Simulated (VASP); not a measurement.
Set up this calculation in VASP 6.6.1, as the native input.

```
Task                   : single point
Functional             : PBE
Potentials or basis    : VASP PAW PBE potentials, release 64 (Si, Ge_d)
Cutoff                 : 500 eV
k mesh                 : 12 × 12 × 8
Occupations            : gaussian, width 0.1 eV
Spin                   : no spin polarisation
Dipole correction      : no
Further INCAR settings : ALGO = Normal; EDIFF = 1e-06; NBANDS = 21
```

The structure of Si3Ge lies in POSCAR:

```
Si3Ge
1.0
    3.6411686564      0.0000000000      0.0000000000
   -1.8205843282      3.1533445560      0.0000000000
    0.0000000000      0.0000000000      6.0260646721
Si Ge
3 1
Direct
    0.0000000000      0.0000000000      0.7681805645
    0.3333333333      0.6666666667      0.0000000000
    0.0000000000      0.0000000000      0.2318194355
    0.6666666667      0.3333333333      0.5000000000
```

The input as run:

INCAR

```
ALGO = Normal
EDIFF = 1E-6
ENCUT = 500
GGA = PE
GGA_COMPAT = False
ISIF = 2
ISMEAR = 0
LASPH = True
LCHARG = False
LREAL = False
LWAVE = False
NBANDS = 21
NELM = 120
PREC = Accurate
SIGMA = 0.1
```

KPOINTS

```
k-points
0
Gamma
  12 12 8
```

Potentials or basis: VASP PAW PBE potentials, release 64 (Si, Ge_d).

Command:

```console
$ cat potpaw_PBE.64/Si/POTCAR potpaw_PBE.64/Ge_d/POTCAR > POTCAR
$ mpirun -np 1 vasp_std > vasp.out
```

It gave:

The pressure is 0.0 GPa and the largest force is 0.006 eV/Å. The band gap on the k mesh is zero (bands 13 and 14 overlap by 4.04 eV).

Run time: 82 s on 1 thread of Intel Xeon 8481C, with other jobs on the host, peak memory 0.26 GiB.
